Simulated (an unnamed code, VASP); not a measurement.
**HgTe: VASP beside the unnamed code**

```
CELL_PARAMETERS angstrom
4.65544 0.00000 0.00000
-2.32772 4.03173 0.00000
0.00000 0.00000 10.42319
ATOMIC_POSITIONS crystal
Hg 0.31614 0.31614 0.00000
Hg 0.00000 0.68386 0.66667
Hg 0.68386 0.00000 0.33333
Te 0.48557 0.48557 0.50000
Te 0.00000 0.51443 0.16667
Te 0.51443 0.00000 0.83333
```

Alike in both runs: task relaxation of cell and atoms; functional PBE; k mesh 6 × 6 × 4; occupations gaussian, width 0.02 eV; no spin polarisation.

|  | VASP | unnamed code |
| --- | --- | --- |
| version | VASP 6.6.1 | unnamed code |
| potentials or method | VASP PAW PBE potentials, release 64 (Hg, Te), cutoff 600 eV | scalar-relativistic, plane waves, PAW |
| valence electrons in the cell | 54 | 108 |

|  | VASP | unnamed code | unnamed code less VASP |
| --- | --- | --- | --- |
| gap on the k mesh at the Fermi level, each at its own relaxed structure (eV) | 0.59 | 0.60 | +0.009 |
| relaxed volume (Å³/atom) | 33.67 | 33.57 | -0.097 |
| relaxed cell length with the largest relative difference (Å) | 4.736 | 4.726 | -0.0103 |

VASP's potentials hold 54 valence electrons a cell and the unnamed code's 108, so a difference there can come from the potentials and not from the codes.

Neither program's run includes spin-orbit coupling.

Run times:

|  | VASP | unnamed code |
| --- | --- | --- |
| wall time | not given | 282 s |
| run on | 1 core | 1 thread |
| processor | Intel Xeon Platinum 8259CL (Skylake/Cascade Lake) | AMD EPYC (Zen 3) |
| launch command | `mpirun -np 1 vasp_std > vasp.out` | `dft run input.yaml --threads 1 --pin off --max-ram 2560MiB --backend cpu --events-out ev --progress --plain --runs-dir out` |

Each time is that of a single run on a host shared with other jobs, which can slow it. The unnamed code's time covers its whole relaxation, of 5 steps. The unnamed code was a development build. These times show the scale of the cost.
